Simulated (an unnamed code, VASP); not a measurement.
Ir in VASP and in the unnamed code

INCAR

```
  ALGO = Normal
  EDIFF = 1E-6
  ENCUT = 560
  GGA = PS
  GGA_COMPAT = False
  ISIF = 2
  ISMEAR = 0
  LASPH = True
  LCHARG = True
  LELF = True
  LREAL = False
  LVHAR = True
  LWAVE = False
  NBANDS = 14
  NELM = 120
  PREC = Accurate
  SIGMA = 0.1
```

File KPOINTS:

```
k-points
0
Gamma
  18 18 18
```

POSCAR

```
Ir
1.0
    0.0000000000      1.9156000000      1.9156000000
    1.9156000000      0.0000000000      1.9156000000
    1.9156000000      1.9156000000      0.0000000000
Ir
1
Direct
    0.0000000000      0.0000000000      0.0000000000
```

Input for the unnamed code:

```yaml
crystal:
  lattice:
    - [0.0, 1.9156, 1.9156]
    - [1.9156, 0.0, 1.9156]
    - [1.9156, 1.9156, 0.0]
  atoms:
    - { symbol: Ir, position: [0.0, 0.0, 0.0] }
basis:
  ecutwfc: 420
kpoints:
  mp_grid: { grid: [18, 18, 18] }
hamiltonian:
  xc: pbesol
scf:
  occupations: { method: gaussian, width: 0.1 }
output:
  forces: true
  stress: true
  eigenvalues: true
  populations: true
```

Alike in both runs: task single point; functional PBEsol; k mesh 18 × 18 × 18; occupations gaussian, width 0.1 eV; no spin polarisation.

|  | VASP | unnamed code |
| --- | --- | --- |
| version | VASP 6.6.1 | unnamed code |
| potentials or method | VASP PAW PBE potentials, release 64 (Ir_sv_GW) | scalar-relativistic, plane waves, PAW |
| plane-wave cutoff (eV) | 560 | 420 |
| valence electrons in the cell | 17 | 17 |

|  | VASP | unnamed code | unnamed code less VASP |
| --- | --- | --- | --- |
| gap on the k mesh at the Fermi level (eV) | none | none | - |
| pressure (GPa) | -2.2 | -0.3 | +1.91 |

VASP's potentials were made for PBE, not for PBEsol. A gap of «none» marks a metal or a gap that the smearing closes. With one functional, cell and mesh, what is left measures potentials, basis and numerics.

Spin-orbit coupling is off throughout.

Run times:

- unnamed code: 2.5 s of wall time on 1 thread of an Arm Neoverse V2, started by `dft run input.yaml --threads 1 --pin off --max-ram 2560MiB --backend cpu --events-out ev --progress --plain --runs-dir out`.

Each time is that of a single run on a host shared with other jobs, which can slow it. A time includes anything else that the run computed. The unnamed code was a development build. These times show the scale of the cost.
